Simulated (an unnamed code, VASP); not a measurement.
## Two plane-wave programs on Li2O

```xyz
3
Lattice="0.0000 2.2467 2.2467 2.2467 0.0000 2.2467 2.2467 2.2467 0.0000" Properties=species:S:1:pos:R:3 pbc="T T T"
Li    1.1234    1.0298    1.1000
Li    3.3701    3.2765    3.3467
O     0.0000    0.0812    0.0203
```

Change from the starting cell: mode 5 frozen in at -0.094 Å and mode 6 at -0.023 Å (largest displacements).

Alike in both runs: task single point; functional LDA; k mesh 10 × 10 × 10; occupations gaussian, width 0.05 eV; no spin polarisation.

|  | VASP | unnamed code |
| --- | --- | --- |
| version | VASP 6.6.1 | unnamed code |
| potentials or method | VASP PAW LDA potentials, release 64 (Li_sv, O) | scalar-relativistic, plane waves, PAW |
| plane-wave cutoff (eV) | 750 | 520 |
| valence electrons in the cell | 12 | 12 |

The unnamed code gave:

| Quantity | Value |
| --- | --- |
| gap on the k mesh at the Fermi level (eV) | 4.86 |
| least direct gap on the mesh (eV) | 5.78 |
| pressure (GPa) | 2.2 |
| traceless stress, the component that is largest in VASP (GPa) | -1.20 |
| rms of the force components (eV/Å) | 0.467 |

Problem. Which values does VASP return?

Solution. gap on the k mesh at the Fermi level (eV): 4.85; least direct gap on the mesh (eV): 5.79; pressure (GPa): 1.8; traceless stress, the component that is largest in VASP (GPa): -1.23; rms of the force components (eV/Å): 0.472.

LDA's correlation is that of Perdew and Zunger in VASP and of Perdew and Wang (1992) in the unnamed code. Atom by atom the forces differ by 0.006 eV/Å (rms over components).

Cost of the runs:

- unnamed code: 12 s of wall time on 1 thread of an Arm Neoverse N1, started by `dft run input.yaml --threads 1 --pin off --max-ram 2048MiB --backend cpu --events-out ev --progress --plain --runs-dir out`.

Each run was timed once on a host shared with other jobs, which can slow it. A time includes anything else that the run computed. The unnamed code was a development build. These times show the scale of the cost.
